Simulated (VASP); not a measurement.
Crystal: Re.

```
CELL_PARAMETERS angstrom
-1.55709 1.55709 1.55709
1.55709 -1.55709 1.55709
1.55709 1.55709 -1.55709
ATOMIC_POSITIONS crystal
Re 0.00000 0.00000 0.00000
```

This isn't the form of Re at room conditions, which is hcp.

Program: VASP 6.6.1. Alike in all runs: no spin polarisation; cell as given; smearing fermi-dirac 0.05 eV.

Task: Order these runs on this cell by their pressure, lowest first.
A. level PBE; potentials or basis VASP PAW PBE potentials, release 64 (Re); k mesh 11 × 11 × 11; cutoff (eV) 520
B. level r2SCAN; potentials or basis VASP PAW PBE potentials, release 64 (Re); k mesh 15 × 15 × 15; cutoff (eV) 660
C. level LDA; potentials or basis VASP PAW LDA potentials, release 64 (Re); k mesh 15 × 15 × 15; cutoff (eV) 520
D. level PBE; potentials or basis VASP PAW PBE potentials, release 64 (Re); k mesh 4 × 4 × 4; cutoff (eV) 600

Result: C (-14.3 GPa), B (-6.0 GPa), A (-0.8 GPa), D (4.9 GPa).

Caveats: some runs use coarse meshes; the cell stands under tension (at least some runs); the PAW data sets were made with another functional, which shifts forces and pressure a little (at least some runs).

Time and hardware: 4 timed runs behind this needed 3.2 to 42 s of wall time each, on one MPI rank of Intel Xeon (Emerald Rapids) or Intel Xeon 8481C. Among them: PBE single point, 3.2 s; r2SCAN single point, 42 s. Launch command: `mpirun -np 1 vasp_std > vasp.out`. This isn't a like-for-like benchmark. The hosts were shared with other jobs.
